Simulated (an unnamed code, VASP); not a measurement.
## Two plane-wave programs on MoS2

File POSCAR:

```
MoS2
1.0
    3.1730194941      0.0000000000      0.0000000000
   -1.5865097470      2.7479154886      0.0000000000
    0.0000000000      0.0000000000     12.4359056939
Mo S
2 4
Direct
    0.3333333333      0.6666666667      0.2500000000
    0.6666666667      0.3333333333      0.7500000000
    0.3333333333      0.6666666667      0.6249005388
    0.6666666667      0.3333333333      0.1249005388
    0.3333333333      0.6666666667      0.8750994612
    0.6666666667      0.3333333333      0.3750994612
```

INCAR.step1

```
SYSTEM = MoS2
  ALGO = Normal
  EDIFF = 1E-5
  ENCUT = 520
  GGA = PE
  ISIF = 2
  ISMEAR = 0
  KPAR = 4
  LASPH = .True.
  LCHARG = .False.
  LREAL = .False.
  LWAVE = .True.
  NBANDS = 35
  NELM = 100
  PREC = Accurate
  SIGMA = 0.01
```

The input INCAR.step2:

```
SYSTEM = MoS2
  ALGO = Normal
  EDIFF = 1E-6
  ENCUT = 520
  GGA = PE
  HFSCREEN = 0.2079
  ISIF = 2
  ISMEAR = 0
  ISTART = 1
  KPAR = 4
  LASPH = .True.
  LCHARG = .False.
  LHFCALC = .True.
  LREAL = .False.
  LWAVE = .False.
  NBANDS = 35
  NELM = 100
  PREC = Accurate
  PRECFOCK = Fast
  SIGMA = 0.01
```

The input KPOINTS:

```
k-points
0
Gamma
  6 6 2
  0 0 0
```

Input for the unnamed code:

```yaml
crystal:
  lattice:
    - [3.1730194941, 0.0, 0.0]
    - [-1.586509747, 2.7479154886, 0.0]
    - [0.0, 0.0, 12.4359056939]
  atoms:
    - { symbol: Mo, position: [0.3333333333, 0.6666666667, 0.25] }
    - { symbol: Mo, position: [0.6666666667, 0.3333333333, 0.75] }
    - { symbol: S, position: [0.3333333333, 0.6666666667, 0.6249005388] }
    - { symbol: S, position: [0.6666666667, 0.3333333333, 0.1249005388] }
    - { symbol: S, position: [0.3333333333, 0.6666666667, 0.8750994612] }
    - { symbol: S, position: [0.6666666667, 0.3333333333, 0.3750994612] }
kpoints:
  mp_grid: { grid: [6, 6, 2] }
hamiltonian:
  xc: hse06
scf:
  occupations: { method: fixed }
  n_extra_bands: 5
output:
  forces: true
  stress: true
  eigenvalues: true
  write_density: true
  write_potential: true
  elf: true
  volumetric_format: npy
```

Alike in both runs: task single point; functional HSE06; k mesh 6 × 6 × 2; no spin polarisation.

|  | VASP | unnamed code |
| --- | --- | --- |
| version | VASP 6.6.1 | unnamed code |
| potentials or method | VASP PAW PBE potentials, release 64 (Mo_sv, S) | plane waves, PAW |
| plane-wave cutoff (eV) | 520 | 420 |
| occupations | gaussian, width 0.01 eV | fixed |
| valence electrons in the cell | 52 | 52 |

```tsv
	VASP	unnamed code	unnamed code less VASP
gap on the k mesh at the Fermi level (eV)	1.50	1.48	-0.020
pressure (GPa)	-2.6	-2.4	+0.23
traceless stress, the component that is largest in VASP (GPa)	0.77	0.87	+0.102
rms of the force components (eV/Å)	0.205	0.191	-0.0132
```

Atom by atom the forces differ by 0.013 eV/Å (rms over components). The unnamed code's warnings: stress exchange threshold loose, stress scf threshold loose.

Cost of the runs:

|  | unnamed code | VASP |
| --- | --- | --- |
| wall time | 32 s | not given |
| run on | 4 threads | 4 cores (one MPI rank each) |
| processor | Arm Neoverse V1 | Intel Xeon Platinum 8259CL (Skylake/Cascade Lake) |
| launch command | `dft run input.yaml --threads 4 --pin off --max-ram 4608MiB --backend cpu --events-out ev --progress --plain --runs-dir out` | `mpirun -np 4 vasp_std > vasp.out` |

Each time is that of a single run on a host shared with other jobs, which can slow it. A time includes anything else that the run computed. The unnamed code was a development build. These times show the scale of the cost.
